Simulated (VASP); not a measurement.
# B2Te (Pn-3m) in VASP: notebook, part 3 of 3

VASP 6.6.1. Earlier steps stand in the parts before.

## Step 4: Relaxation of cell and atoms, PBE

INCAR

```
PREC = Accurate ; ENCUT = 500
EDIFF = 1E-7 ; ISMEAR = 0
SIGMA = 0.1 ; LREAL = False
LASPH = True ; NELM = 120
ALGO = Normal ; ISIF = 3
LWAVE = False ; LCHARG = False
GGA = PE ; IBRION = 2
NSW = 90 ; EDIFFG = -0.04
GGA_COMPAT = False ; NELMIN = 4
```

KPOINTS

```
regular mesh
0
Gamma
  4 4 4
```

POSCAR

```
B2Te
1.0
    4.6962413650      0.0000000000      0.0000000000
    0.0000000000      4.6962413650      0.0000000000
    0.0000000000      0.0000000000      4.6962413650
B Te
4 2
Direct
    0.2500000000      0.2500000000      0.2500000000
    0.2500000000      0.7500000000      0.7500000000
    0.7500000000      0.7500000000      0.2500000000
    0.7500000000      0.2500000000      0.7500000000
    0.0000000000      0.0000000000      0.0000000000
    0.5000000000      0.5000000000      0.5000000000
```

Potentials or basis: VASP PAW PBE potentials, release 64 (B, Te).

On the command line:

```console
> cat potpaw_PBE.64/B/POTCAR potpaw_PBE.64/Te/POTCAR > POTCAR
> mpirun -np 1 vasp_std > vasp.out
```

OUTCAR:

```text
PREC = Accurate
   ENCUT = 500
   EDIFF = 1E-7
   ISMEAR = 0
   LREAL = False
   LASPH = True
   NELM = 120
   ISIF = 3
   GGA = PE
   IBRION = 2
   NSW = 90
   EDIFFG = -0.04
   NELMIN = 4

 ion  position               nearest neighbor table
   1  0.250  0.250  0.250-   5 2.03   6 2.03
   2  0.250  0.750  0.750-   5 2.03   6 2.03
   3  0.750  0.750  0.250-   5 2.03   6 2.03
   4  0.750  0.250  0.750-   5 2.03   6 2.03
   5  0.000  0.000  0.000-   1 2.03   2 2.03   3 2.03   4 2.03
   6  0.500  0.500  0.500-   1 2.03   2 2.03   3 2.03   4 2.03

  LATTYP: Found a simple cubic cell.
 ALAT       =     4.6962413650

  Lattice vectors:

 A1 = (   4.6962413650,   0.0000000000,   0.0000000000)
 A2 = (   0.0000000000,   4.6962413650,   0.0000000000)
 A3 = (   0.0000000000,   0.0000000000,   4.6962413650)

Analysis of symmetry for initial positions (statically):
=====================================================================
 Subroutine PRICEL returns:
 Original cell was already a primitive cell.

 Routine SETGRP: Setting up the symmetry group for a
 simple cubic supercell.

 Subroutine GETGRP returns: Found 48 space group operations
 (whereof 24 operations were pure point group operations)
 out of a pool of 48 trial point group operations.

The static configuration has the point symmetry T_d .
 The point group associated with its full space group is O_h .

Analysis of symmetry for dynamics (positions and initial velocities):
=====================================================================
 Subroutine PRICEL returns:
 Original cell was already a primitive cell.

 Routine SETGRP: Setting up the symmetry group for a
 simple cubic supercell.

 Subroutine GETGRP returns: Found 48 space group operations
 (whereof 24 operations were pure point group operations)
 out of a pool of 48 trial point group operations.

The dynamic configuration has the point symmetry T_d .
 The point group associated with its full space group is O_h .

 Subroutine INISYM returns: Found 48 space group operations
 (whereof 24 operations are pure point group operations),
 and found     1 'primitive' translations

----------------------------------------------------------------------------------------

                                     Primitive cell

  volume of cell :     103.5741

  direct lattice vectors                    reciprocal lattice vectors
     4.696241365  0.000000000  0.000000000     0.212936245  0.000000000  0.000000000
     0.000000000  4.696241365  0.000000000     0.000000000  0.212936245  0.000000000
     0.000000000  0.000000000  4.696241365     0.000000000  0.000000000  0.212936245

  length of vectors
     4.696241365  4.696241365  4.696241365     0.212936245  0.212936245  0.212936245

  position of ions in fractional coordinates (direct lattice)
     0.250000000  0.250000000  0.250000000
     0.250000000  0.750000000  0.750000000
     0.750000000  0.750000000  0.250000000
     0.750000000  0.250000000  0.750000000
     0.000000000  0.000000000  0.000000000
     0.500000000  0.500000000  0.500000000

  ion indices of the primitive-cell ions
   primitive index   ion index
                 1           1
                 2           2
                 3           3
                 4           4
                 5           5
                 6           6

----------------------------------------------------------------------------------------

 KPOINTS: regular mesh

Automatic generation of k-mesh.
 Grid dimensions read from file:
 generate k-points for:    4    4    4

 Generating k-lattice:

  Cartesian coordinates                     Fractional coordinates (reciprocal lattice)
     0.053234061  0.000000000  0.000000000     0.250000000  0.000000000  0.000000000
     0.000000000  0.053234061  0.000000000     0.000000000  0.250000000  0.000000000
     0.000000000  0.000000000  0.053234061     0.000000000  0.000000000  0.250000000

  Length of vectors
     0.053234061  0.053234061  0.053234061

  Shift w.r.t. Gamma in fractional coordinates (k-lattice)
     0.000000000  0.000000000  0.000000000

 Subroutine IBZKPT returns following result:
 ===========================================

 Found     10 irreducible k-points:

 Following reciprocal coordinates:
            Coordinates               Weight
  0.000000  0.000000  0.000000      1.000000
  0.250000  0.000000  0.000000      6.000000
  0.500000  0.000000  0.000000      3.000000
  0.250000  0.250000  0.000000     12.000000
  0.500000  0.250000  0.000000     12.000000
  0.500000  0.500000  0.000000      3.000000
  0.250000  0.250000  0.250000      8.000000
  0.500000  0.250000  0.250000     12.000000
  0.500000  0.500000  0.250000      6.000000
  0.500000  0.500000  0.500000      1.000000
   k-points           NKPTS =     10   k-points in BZ     NKDIM =     10   number of bands    NBANDS=     16
   number of dos      NEDOS =    301   number of ions     NIONS =      6
   total plane-waves  NPLWV =  46656
   dimension x,y,z NGX =    36 NGY =   36 NGZ =   36
   dimension x,y,z NGXF=    72 NGYF=   72 NGZF=   72
   ions per type =               4   2
   NGX,Y,Z   is equivalent  to a cutoff of  12.74, 12.74, 12.74 a.u.
   NGXF,Y,Z  is equivalent  to a cutoff of  25.49, 25.49, 25.49 a.u.
 SYSTEM =  unknown system
   PREC   = accura    normal or accurate (medium, high low for compatibility)
   ISTART =      0    job   : 0-new  1-cont  2-samecut
   ICHARG =      2    charge: 1-file 2-atom 10-const
   ISPIN  =      1    spin polarized calculation?
   LNONCOLLINEAR =      F non collinear calculations
   LSORBIT =      F    spin-orbit coupling
   LASPH  =      T    aspherical Exc in radial PAW
   ENCUT  =  500.0 eV  36.75 Ry    6.06 a.u.   8.56  8.56  8.56*2*pi/ulx,y,z
   NELM   =    120;   NELMIN=  4; NELMDL= -5     # of ELM steps
   EDIFF  = 0.1E-06   stopping-criterion for ELM
   LREAL  =      F    real-space projection
   EDIFFG = -.4E-01   stopping-criterion for IOM
   NSW    =     90    number of steps for IOM
   IBRION =      2    ionic relax: 0-MD 1-quasi-New 2-CG
   NFREE  =      1    steps in history (QN), initial steepest desc. (CG)
   ISIF   =      3    stress and relaxation
   ISYM   =      2    0-nonsym 1-usesym 2-fastsym
   POTIM  = 0.5000    time-step for ionic-motion
   TEBEG  =    0.0;   TEEND  =   0.0 temperature during run
   PSTRESS=    0.0 pullay stress
   NELECT =      24.0000    total number of electrons
   NUPDOWN=      -1.0000    fix difference up-down
   EMIN   =  10.00;   EMAX   =-10.00  energy-range for DOS
   EFERMI =   0.00;   METHOD = LEGACY
   ISMEAR =     0;   SIGMA  =   0.10  broadening in eV -4-tet -1-fermi 0-gaus
   EFERMI_NEDOS =   21; number of points for ismear=-14 and -15
   IALGO  =     38    algorithm
   IMIX   =      4    mixing-type and parameters
     AMIX     =   0.40;   BMIX     =  1.00
     AMIX_MAG =   1.60;   BMIX_MAG =  1.00
  volume/ion in A,a.u.               =      17.26       116.49
  Fermi-wavevector in a.u.,A,eV,Ry     =   1.005530  1.900175 13.756710  1.011090
  Thomas-Fermi vector in A             =   2.138215
   LORBIT       =      0    0 simple, 1 ext, 2 COOP (PROOUT), +10 PAW based schemes
   GGA     = PE    functional components
   LHFCALC =     F    Hartree Fock is set to
   AEXX    =    0.0000 exact exchange contribution
   IVDW    =     0    specifies the selected vdW correction
   LEPSILON=     F    determine dielectric tensor
   LRPA    =     F    only Hartree local field effects (RPA)
 conjugate gradient relaxation of ions
 non-spin polarized calculation
 Gauss-broadening in eV      SIGMA  =   0.10
  energy-cutoff  :      500.00
  volume of cell :      103.57
 maximum number of plane-waves:      2666
 NGX is ok and might be reduce to    36

--------------------------------------- Ionic step        1  -------------------------------------------

 number of electron      24.0000000 magnetization

 Free energy of the ion-electron system (eV)
  ---------------------------------------------------
  ext. energy  EPLUGINS =         0.00000000
  ---------------------------------------------------
  free energy    TOTEN  =       -17.72992261 eV

  energy without entropy =      -17.71156570  energy(sigma->0) =      -17.72074415

 E-fermi :   6.0199     XC(G=0):  -9.7762

 val. band max:        6.0048160541   @ k =   0.5000   0.5000   0.2500
 cond. band min:       6.1273720115   @ k =   0.2500   0.2500   0.0000
 fundamental gap:      0.1225559575
 Fermi energy:         6.0199226331

 k-point     1 :       0.0000    0.0000    0.0000
  band No.  band energies     occupation
      1      -9.5371      2.00000
      2      -8.0104      2.00000
      3      -2.1976      2.00000
      4      -2.1976      2.00000
      5      -2.1976      2.00000
      6       0.2560      2.00000
[... 8 lines left out ...]
     15       7.9292      0.00000
     16       7.9292      0.00000
[... 286 lines left out ...]
  energy  without entropy=      -18.1455273272  energy(sigma->0) =      -18.16378613

--------------------------------------- Ionic step        4  -------------------------------------------

 number of electron      23.9999998 magnetization

 Free energy of the ion-electron system (eV)
  ---------------------------------------------------
  ext. energy  EPLUGINS =         0.00000000
  ---------------------------------------------------
  free energy    TOTEN  =       -18.18352040 eV

  energy without entropy =      -18.14500837  energy(sigma->0) =      -18.16426439

 E-fermi :   4.7482     XC(G=0):  -9.2264

 val. band max:        4.7160692507   @ k =   0.5000   0.5000   0.2500
 cond. band min:       4.7730293333   @ k =   0.2500   0.0000   0.0000
 fundamental gap:      0.0569600825
 Fermi energy:         4.7482423273

 k-point     1 :       0.0000    0.0000    0.0000
  band No.  band energies     occupation
      1     -10.0711      2.00000
      2      -8.8692      2.00000
      3      -3.1298      2.00000
      4      -3.1298      2.00000
      5      -3.1298      2.00000
      6      -0.7270      2.00000
[... 8 lines left out ...]
     15       6.3991      0.00000
     16       6.3991      0.00000
[... 202 lines left out ...]
  FREE ENERGIE OF THE ION-ELECTRON SYSTEM (eV)
  ---------------------------------------------------
  free  energy   TOTEN  =       -18.1835204023 eV

  energy  without entropy=      -18.1450083735  energy(sigma->0) =      -18.16426439

 reached required accuracy - stopping structural energy minimisation
```

Run time: 94 s. Hardware: 1 thread of Intel Xeon 8259CL, shared host; peak memory 0.21 GiB.

What came out:

- Free energy: -18.1835 eV
- Relaxed volume: 19.83 Å³/atom
- Relaxed cell: a = 4.918 Å, b = 4.918 Å, c = 4.918 Å, α = 90.00°, β = 90.00°, γ = 90.00°
- Space group after relaxing (to 0.1 Å): Pn-3m (No. 224)
- Energy gained by relaxing: 75.6 meV/atom
- Ionic steps: 4
- Pressure after relaxing: -0.1 GPa
- Band gap on the k mesh: zero (bands 12 and 13 overlap by 0.87 eV)

Step by step:
```csv
step,energy change (eV),largest force (eV/Å),pressure (GPa),volume (Å³)
1,0.0000,0.0000,11.97,103.57
2,-0.4104,0.0000,-2.46,124.13
3,-0.4521,0.0000,0.53,117.93
4,-0.4536,0.0000,-0.07,118.97
```

Final structure:
```xyz
6
Lattice="4.9183 0.0000 0.0000 0.0000 4.9183 0.0000 0.0000 0.0000 4.9183" Properties=species:S:1:pos:R:3 pbc="T T T"
B     1.2296    1.2296    1.2296
B     1.2296    3.6888    3.6888
B     3.6888    3.6888    1.2296
B     3.6888    1.2296    3.6888
Te    0.0000    4.9183    4.9183
Te    2.4592    2.4592    2.4592
```

Caveat: spin-orbit coupling is left out, which moves the levels of the heavy elements.

## Step 5: Summary

```tsv
task	cell	gap on the mesh (eV)	pressure (GPa)
single point	a = 4.696 Å, 6 atoms	none	12.0
single point	a = 4.909 Å, 6 atoms	none	0.3
relaxation of cell and atoms	relaxed from a = 4.696 Å, 6 atoms	none	-0.1
```

Alike in all rows: level PBE; potentials or basis VASP PAW PBE potentials, release 64 (B, Te); no spin polarisation; k mesh 4 × 4 × 4; cutoff (eV) 500; smearing gaussian 0.1 eV.

Caveats: spin-orbit coupling is left out, which moves the levels of the heavy elements; the cell stands under pressure (at least some runs).

Total energies depend on the potentials used, so only differences within one code and one set of settings carry meaning.

The gap in the log of VASP goes by the Fermi energy; the results here count the filled bands.